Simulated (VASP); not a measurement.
A run of VASP 6.6.1:

INCAR

```
PREC     = Accurate       # precision mode
ENCUT    = 520            # plane-wave cutoff, eV
EDIFF    = 1E-6           # SCF threshold, eV
ISMEAR   = 0              # smearing method
SIGMA    = 0.05           # smearing width, eV
LREAL    = False          # projectors in reciprocal space
LASPH    = True           # aspherical terms in the spheres
NELM     = 60             # most SCF steps
ALGO     = Normal         # electronic algorithm
ISIF     = 2              # what is computed and relaxed
LWAVE    = False          # write WAVECAR
LCHARG   = True           # write CHGCAR
LDIPOL   = True         
IDIPOL   = 3            
DIPOL    = 0.5 0.5 0.393
GGA      = PE             # functional
IVDW     = 12             # dispersion correction
LELF     = True           # ELF
LVHAR    = True         
LVACPOTAV= True         
NBANDS   = 35             # bands
```

The input KPOINTS:

```
Automatic mesh
0
Gamma
  9 9 1
```

The input POSCAR:

```
WSe2
1.0
    3.2854929709      0.0000000000      0.0000000000
   -1.6427464855      2.8453203767      0.0000000000
    0.0000000000      0.0000000000     24.2386466774
Se W
4 2
Direct
    0.3333333333      0.6666666667      0.1856539294
    0.3333333333      0.6666666667      0.3246601777
    0.3333333333      0.6666666667      0.4620440855
    0.3333333333      0.6666666667      0.6010503338
    0.6666666667      0.3333333333      0.2551570536
    0.0000000000      1.0000000000      0.5315472097
```

Potentials or basis: VASP PAW PBE potentials, release 64 (Se, W_sv).

The run is started by

```sh
$ cat potpaw_PBE.64/Se/POTCAR potpaw_PBE.64/W_sv/POTCAR > POTCAR
$ mpirun -np 1 vasp_std > vasp.out
```

Hardware: 1 thread of Intel(R) Xeon(R) 6975P-C (Granite Rapids), on a shared host.

Problem. Estimate the wall time of this run.

Solution. It took 94 s on 1 thread of Intel(R) Xeon(R) 6975P-C (Granite Rapids) (shared host), peak memory 0.35 GiB. Counts: scf iterations 22, k points 12.
